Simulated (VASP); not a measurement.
Runs of VASP 6.6.1 on Se. The structure is that of space group P3_121 (No. 152), or close to it. The cells are those of the table. 

| cell | gap on the mesh (eV) | pressure (GPa) | largest force (eV/Å) |
| --- | --- | --- | --- |
| a = 4.017, b = 4.017, c = 5.138 Å, angles 90.0, 90.0, 120.0°, 3 atoms | 0.38 | 0.5 | 0.08 |
| a = 3.997, b = 3.997, c = 5.153 Å, angles 90.0, 90.0, 120.0°, 3 atoms | 0.32 | 0.8 | 0.12 |
| a = 4.118, b = 4.118, c = 5.061 Å, angles 90.0, 90.0, 120.0°, 3 atoms | 0.63 | -1.0 | 0.15 |
| a = 4.078, b = 4.078, c = 5.092 Å, angles 90.0, 90.0, 120.0°, 3 atoms | (b) | -0.4 | 0.06 |
| a = 4.058, b = 4.058, c = 5.107 Å, angles 90.0, 90.0, 120.0°, 3 atoms | (a) | -0.1 | 0.01 |

Alike in all rows: task single point; level PBEsol; potentials or basis VASP PAW PBE potentials, release 64 (Se); no spin polarisation; k mesh 6 × 6 × 6; cutoff (eV) 500; smearing gaussian 0.01 eV.

Q: Estimate the missing entries.

A: (a) 0.49; (b) 0.55.

Caveats: the PAW data sets were made with another functional, which shifts forces and pressure a little.

A k mesh can miss the band edges, and the runs leave out spin-orbit coupling on Se.

Timing: 5 timed runs behind this (PBEsol single point; inputs of 3 atoms) needed 23 to 45 s of wall time each (median 30 s), on one MPI rank of Intel Xeon (Emerald Rapids) or Intel Xeon 8481C. Launch command: `mpirun -np 1 vasp_std > vasp.out`. The hosts were shared, so the times are rough.
